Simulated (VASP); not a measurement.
# Cd3SnO (Amm2) in VASP: single point with PBE

Aim: the single point of Cd3SnO with PBE.

Program: VASP 6.6.1. These are calculated values, not measurements. Logs are shortened: lines on timing, memory, paths and dates and some standing lists are left out, and cuts for length are marked.

**1. The cell of the first run**

Symmetry: Amm2, No. 38, orthorhombic system. Conventional cell: a = 5.517 Å, b = 8.393 Å, c = 5.544 Å, α = 90.00°, β = 90.00°, γ = 90.00°. Within 3.8 Å of Cd (site symmetry m) lie 6 Cd at 2.75 to 3.23 Å and 2 O at 3.08 Å and 2 Sn at 3.72 Å. Cd (site symmetry mm2) has 6 Cd at 2.82 to 3.23 Å and 2 Sn at 2.89 Å within 3.7 Å. Sn (site symmetry mm2) has 1 O at 1.96 Å within 2.6 Å. Within 2.6 Å of O (site symmetry mm2) lie 1 Sn at 1.96 Å.

The cell was generated, and may not be a known phase.

**2. Single point, PBE**

INCAR

```
PREC     = Accurate       # precision mode
ENCUT    = 600            # plane-wave cutoff, eV
EDIFF    = 1E-6           # SCF threshold, eV
ISMEAR   = 0              # smearing method
SIGMA    = 0.15           # smearing width, eV
LREAL    = False          # projectors in reciprocal space
LASPH    = True           # aspherical terms in the spheres
NELM     = 120            # most SCF steps
ALGO     = Normal         # electronic algorithm
ISIF     = 2              # what is computed and relaxed
LWAVE    = False          # write WAVECAR
LCHARG   = False          # write CHGCAR
GGA      = PE             # functional
NBANDS   = 36             # bands
GGA_COMPAT= False
```

KPOINTS

```
Automatic mesh
0
Gamma
  3 3 3
```

POSCAR

```
Cd3SnO
1.0
    5.5168271911      0.0000000000      0.0000000000
    0.0000000000      4.1963982479      2.7719346852
    0.0000000000     -4.1963982479      2.7719346852
Cd Sn O
3 1 1
Direct
    0.0000000000      0.3750805152      0.7029955873
    0.0000000000      0.7029955873      0.3750805152
    0.0000000000      1.0670565812      1.0670565812
    0.5000000000      0.9139902477      0.9139902477
    0.5000000000      0.5600277686      0.5600277686
```

Potentials or basis: VASP PAW PBE potentials, release 64 (Cd, Sn_d, O).

On the command line:

```bash
$ cat potpaw_PBE.64/Cd/POTCAR potpaw_PBE.64/Sn_d/POTCAR potpaw_PBE.64/O/POTCAR > POTCAR
$ mpirun -np 1 vasp_std > vasp.out
```

OUTCAR:

```text
PREC = Accurate
   ENCUT = 600
   EDIFF = 1E-6
   ISMEAR = 0
   LREAL = False
   LASPH = True
   NELM = 120
   ISIF = 2
   GGA = PE

 ion  position               nearest neighbor table
   1  0.000  0.375  0.703-   2 2.75   3 2.82   3 2.96   2 3.13   2 3.13   3 3.23   4 3.72   4 3.72

   2  0.000  0.703  0.375-   1 2.75   3 2.82   3 2.96   1 3.13   1 3.13   3 3.23   4 3.72   4 3.72

   3  0.000  0.067  0.067-   1 2.82   2 2.82   4 2.89   4 2.89   2 2.96   1 2.96   1 3.23   2 3.23

   4  0.500  0.914  0.914-   5 1.96   3 2.89   3 2.89   1 3.72   2 3.72   2 3.72   1 3.72
   5  0.500  0.560  0.560-   4 1.96

  LATTYP: Found a base centered orthorhombic cell.
 ALAT       =     5.5438693704
 B/A-ratio  =     1.5138878525
 C/A-ratio  =     0.9951221471

  Lattice vectors:

 A1 = (   0.0000000000,   4.1963982479,   2.7719346852)
 A2 = (   0.0000000000,  -4.1963982479,   2.7719346852)
 A3 = (   5.5168271911,   0.0000000000,   0.0000000000)

Analysis of symmetry for initial positions (statically):
=====================================================================
 Subroutine PRICEL returns:
 Original cell was already a primitive cell.

 Routine SETGRP: Setting up the symmetry group for a
 base centered orthorhombic supercell.

 Subroutine GETGRP returns: Found  4 space group operations
 (whereof  4 operations were pure point group operations)
 out of a pool of  8 trial point group operations.

The static configuration has the point symmetry C_2v.

Analysis of symmetry for dynamics (positions and initial velocities):
=====================================================================
 Subroutine PRICEL returns:
 Original cell was already a primitive cell.

 Routine SETGRP: Setting up the symmetry group for a
 base centered orthorhombic supercell.

 Subroutine GETGRP returns: Found  4 space group operations
 (whereof  4 operations were pure point group operations)
 out of a pool of  8 trial point group operations.

The dynamic configuration has the point symmetry C_2v.

 Subroutine INISYM returns: Found  4 space group operations
 (whereof  4 operations are pure point group operations),
 and found     1 'primitive' translations

----------------------------------------------------------------------------------------

                                     Primitive cell

  volume of cell :     128.3450

  direct lattice vectors                    reciprocal lattice vectors
     5.516827191  0.000000000  0.000000000     0.181263608  0.000000000  0.000000000
     0.000000000  4.196398248  2.771934685     0.000000000  0.119149797  0.180379431
     0.000000000 -4.196398248  2.771934685     0.000000000 -0.119149797  0.180379431

  length of vectors
     5.516827191  5.029252445  5.029252445     0.181263608  0.216179123  0.216179123

  position of ions in fractional coordinates (direct lattice)
     0.000000000  0.375080515  0.702995587
     0.000000000  0.702995587  0.375080515
     0.000000000  0.067056581  0.067056581
     0.500000000  0.913990248  0.913990248
     0.500000000  0.560027769  0.560027769

  ion indices of the primitive-cell ions
   primitive index   ion index
                 1           1
                 2           2
                 3           3
                 4           4
                 5           5

----------------------------------------------------------------------------------------

 KPOINTS: Automatic mesh

Automatic generation of k-mesh.
 Grid dimensions read from file:
 generate k-points for:    3    3    3

 Generating k-lattice:

  Cartesian coordinates                     Fractional coordinates (reciprocal lattice)
     0.060421203  0.000000000  0.000000000     0.333333333  0.000000000  0.000000000
     0.000000000  0.039716599  0.060126477     0.000000000  0.333333333  0.000000000
     0.000000000 -0.039716599  0.060126477     0.000000000  0.000000000  0.333333333

  Length of vectors
     0.060421203  0.072059708  0.072059708

  Shift w.r.t. Gamma in fractional coordinates (k-lattice)
     0.000000000  0.000000000  0.000000000

 Subroutine IBZKPT returns following result:
 ===========================================

 Found      8 irreducible k-points:

 Following reciprocal coordinates:
            Coordinates               Weight
  0.000000  0.000000  0.000000      1.000000
  0.333333  0.000000  0.000000      2.000000
  0.000000  0.333333  0.000000      4.000000
  0.333333  0.333333  0.000000      8.000000
  0.000000  0.333333  0.333333      2.000000
  0.333333  0.333333  0.333333      4.000000
  0.000000 -0.333333  0.333333      2.000000
  0.333333 -0.333333  0.333333      4.000000
   k-points           NKPTS =      8   k-points in BZ     NKDIM =      8   number of bands    NBANDS=     36
   number of dos      NEDOS =    301   number of ions     NIONS =      5
   total plane-waves  NPLWV =  76800
   dimension x,y,z NGX =    48 NGY =   40 NGZ =   40
   dimension x,y,z NGXF=    96 NGYF=   80 NGZF=   80
   ions per type =               3   1   1
   NGX,Y,Z   is equivalent  to a cutoff of  14.46, 13.22, 13.22 a.u.
   NGXF,Y,Z  is equivalent  to a cutoff of  28.93, 26.44, 26.44 a.u.
 SYSTEM =  unknown system
   PREC   = accura    normal or accurate (medium, high low for compatibility)
   ISTART =      0    job   : 0-new  1-cont  2-samecut
   ICHARG =      2    charge: 1-file 2-atom 10-const
   ISPIN  =      1    spin polarized calculation?
   LNONCOLLINEAR =      F non collinear calculations
   LSORBIT =      F    spin-orbit coupling
   LASPH  =      T    aspherical Exc in radial PAW
   ENCUT  =  600.0 eV  44.10 Ry    6.64 a.u.  11.02 10.04 10.04*2*pi/ulx,y,z
   NELM   =    120;   NELMIN=  2; NELMDL= -5     # of ELM steps
   EDIFF  = 0.1E-05   stopping-criterion for ELM
   LREAL  =      F    real-space projection
   EDIFFG = 0.1E-04   stopping-criterion for IOM
   NSW    =      0    number of steps for IOM
   IBRION =     -1    ionic relax: 0-MD 1-quasi-New 2-CG
   NFREE  =      0    steps in history (QN), initial steepest desc. (CG)
   ISIF   =      2    stress and relaxation
   ISYM   =      2    0-nonsym 1-usesym 2-fastsym
   POTIM  = 0.5000    time-step for ionic-motion
   TEBEG  =    0.0;   TEEND  =   0.0 temperature during run
   PSTRESS=    0.0 pullay stress
   NELECT =      56.0000    total number of electrons
   NUPDOWN=      -1.0000    fix difference up-down
   EMIN   =  10.00;   EMAX   =-10.00  energy-range for DOS
   EFERMI =   0.00;   METHOD = LEGACY
   ISMEAR =     0;   SIGMA  =   0.15  broadening in eV -4-tet -1-fermi 0-gaus
   EFERMI_NEDOS =   21; number of points for ismear=-14 and -15
   IALGO  =     38    algorithm
   IMIX   =      4    mixing-type and parameters
     AMIX     =   0.40;   BMIX     =  1.00
     AMIX_MAG =   1.60;   BMIX_MAG =  1.00
  volume/ion in A,a.u.               =      25.67       173.22
  Fermi-wavevector in a.u.,A,eV,Ry     =   1.241684  2.346443 20.977185  1.541780
  Thomas-Fermi vector in A             =   2.376071
   LORBIT       =      0    0 simple, 1 ext, 2 COOP (PROOUT), +10 PAW based schemes
   GGA     = PE    functional components
   LHFCALC =     F    Hartree Fock is set to
   AEXX    =    0.0000 exact exchange contribution
   IVDW    =     0    specifies the selected vdW correction
   LEPSILON=     F    determine dielectric tensor
   LRPA    =     F    only Hartree local field effects (RPA)
 non-spin polarized calculation
 Gauss-broadening in eV      SIGMA  =   0.15
  energy-cutoff  :      600.00
  volume of cell :      128.35
 maximum number of plane-waves:      4294
 NGX is ok and might be reduce to    48

 number of electron      55.9999990 magnetization

 Free energy of the ion-electron system (eV)
  ---------------------------------------------------
  ext. energy  EPLUGINS =         0.00000000
  ---------------------------------------------------
  free energy    TOTEN  =       -11.27208324 eV

  energy without entropy =      -11.22446177  energy(sigma->0) =      -11.24827251

 E-fermi :   2.1244     XC(G=0):  -9.3227

 val. band max:        2.1100900902   @ k =   0.0000  -0.3333   0.3333
 cond. band min:       2.1825748247   @ k =   0.3333   0.3333   0.0000
 fundamental gap:      0.0724847345
 Fermi energy:         2.1244327325

 k-point     1 :       0.0000    0.0000    0.0000
  band No.  band energies     occupation
      1     -19.3157      2.00000
      2     -19.1899      2.00000
      3     -19.1728      2.00000
      4     -19.0560      2.00000
      5     -18.9340      2.00000
      6     -14.5970      2.00000
[... 28 lines left out ...]
     35       6.9482      0.00000
     36       8.8805      0.00000

 k-point     2 :       0.3333    0.0000    0.0000
  band No.  band energies     occupation
      1     -19.3156      2.00000
      2     -19.1896      2.00000
      3     -19.1707      2.00000
      4     -19.0560      2.00000
      5     -18.9360      2.00000
      6     -14.5908      2.00000
[... 28 lines left out ...]
     35       6.4555      0.00000
     36       7.8840      0.00000

 k-point     3 :       0.0000    0.3333    0.0000
  band No.  band energies     occupation
      1     -19.3127      2.00000
      2     -19.1901      2.00000
      3     -19.1708      2.00000
      4     -19.0554      2.00000
      5     -18.9343      2.00000
      6     -14.5967      2.00000
[... 28 lines left out ...]
     35       7.5750      0.00000
     36       8.9312      0.00000

 k-point     4 :       0.3333    0.3333    0.0000
  band No.  band energies     occupation
      1     -19.3126      2.00000
      2     -19.1899      2.00000
      3     -19.1686      2.00000
      4     -19.0555      2.00000
      5     -18.9363      2.00000
      6     -14.5925      2.00000
[... 28 lines left out ...]
     35       8.3541      0.00000
     36       9.0622      0.00000

 k-point     5 :       0.0000    0.3333    0.3333
  band No.  band energies     occupation
      1     -19.3136      2.00000
      2     -19.1903      2.00000
      3     -19.1702      2.00000
      4     -19.0547      2.00000
      5     -18.9344      2.00000
      6     -14.5896      2.00000
[... 28 lines left out ...]
     35       7.8180      0.00000
     36       8.1512      0.00000

 k-point     6 :       0.3333    0.3333    0.3333
  band No.  band energies     occupation
      1     -19.3134      2.00000
      2     -19.1901      2.00000
      3     -19.1680      2.00000
      4     -19.0547      2.00000
      5     -18.9363      2.00000
      6     -14.5863      2.00000
[... 28 lines left out ...]
     35       8.2461      0.00000
     36       8.5225      0.00000

 k-point     7 :       0.0000   -0.3333    0.3333
  band No.  band energies     occupation
      1     -19.3174      2.00000
      2     -19.1903      2.00000
      3     -19.1716      2.00000
      4     -19.0545      2.00000
      5     -18.9342      2.00000
      6     -14.5826      2.00000
[... 28 lines left out ...]
     35       8.1423      0.00000
     36       8.2753      0.00000

 k-point     8 :       0.3333   -0.3333    0.3333
  band No.  band energies     occupation
      1     -19.3173      2.00000
      2     -19.1901      2.00000
      3     -19.1694      2.00000
      4     -19.0546      2.00000
      5     -18.9361      2.00000
      6     -14.5782      2.00000
[... 28 lines left out ...]
     35       7.9327      0.00000
     36       8.4543      0.00000

------------------------ aborting loop because EDIFF is reached ----------------------------------------

  FORCE on cell =-STRESS in cart. coord.  units (eV):
  Direction    XX          YY          ZZ          XY          YZ          ZX
  --------------------------------------------------------------------------------------
  -------------------------------------------------------------------------------------
  Total        0.1133947      0.2945447      0.1968818      0.0000000      0.0000000      0.0000000
  in kB        1.4155470      3.6769076      2.4577471      0.0000000      0.0000000      0.0000000
  external PRESSURE =       2.5167339 kB  Pullay stress =       0.0000000 kB

 VOLUME and BASIS-vectors are now :
 -----------------------------------------------------------------------------
  energy-cutoff  :      600.00
  volume of cell :      128.35
      direct lattice vectors                 reciprocal lattice vectors
     5.516827191  0.000000000  0.000000000     0.181263608  0.000000000  0.000000000
     0.000000000  4.196398248  2.771934685     0.000000000  0.119149797  0.180379431
     0.000000000 -4.196398248  2.771934685     0.000000000 -0.119149797  0.180379431

 POSITION                                       TOTAL-FORCE (eV/Angst)
 -----------------------------------------------------------------------------------
      0.00000     -1.37606      2.98836         0.000000     -0.029909      0.008796
      0.00000      1.37606      2.98836         0.000000      0.029909      0.008796
      0.00000      0.00000      0.37175         0.000000      0.000000     -0.008637
      2.75841      0.00000      5.06704         0.000000      0.000000      0.146343
      2.75841      0.00000      3.10472         0.000000      0.000000     -0.155298
 -----------------------------------------------------------------------------------
    total drift:                                0.000000      0.000000      0.000062

  FREE ENERGIE OF THE ION-ELECTRON SYSTEM (eV)
  ---------------------------------------------------
  free  energy   TOTEN  =       -11.2720832431 eV

  energy  without entropy=      -11.2244617701  energy(sigma->0) =      -11.24827251
```

Run time: 50 s. Hardware: 1 thread of Intel Xeon 8481C, shared host; peak memory 0.28 GiB.

Results:

```
Free energy            : -11.2721 eV
Pressure               : 0.3 GPa
Largest force          : 0.155 eV/Å
Band gap on the k mesh : zero (bands 28 and 29 overlap by 1.21 eV)
```

Forces in eV/Å, atoms in the order of the input:
```
Cd   0.000 -0.030  0.009
Cd   0.000  0.030  0.009
Cd   0.000  0.000 -0.009
Sn   0.000  0.000  0.146
O    0.000  0.000 -0.155
```

Stress tensor (GPa, compression positive):
```
0.14 0.00 0.00
0.00 0.37 0.00
0.00 0.00 0.25
```

Levels at points of the mesh, in eV from the Fermi level:
```csv
k point,band 24,band 25,band 26,band 27,band 28,band 29,band 30,band 31,band 32,band 33
"(0.00, 0.00, 0.00)",-3.22,-2.18,-2.14,-0.12,0.32,1.71,1.72,2.12,3.05,3.13
```

Caveat: the k points lie up to 0.45 Å⁻¹ apart, too coarse for converged energies and pressures of a metal; spin-orbit coupling is left out, which moves the levels of the heavy elements.

The gap in the log of VASP goes by the Fermi energy; the results here count the filled bands.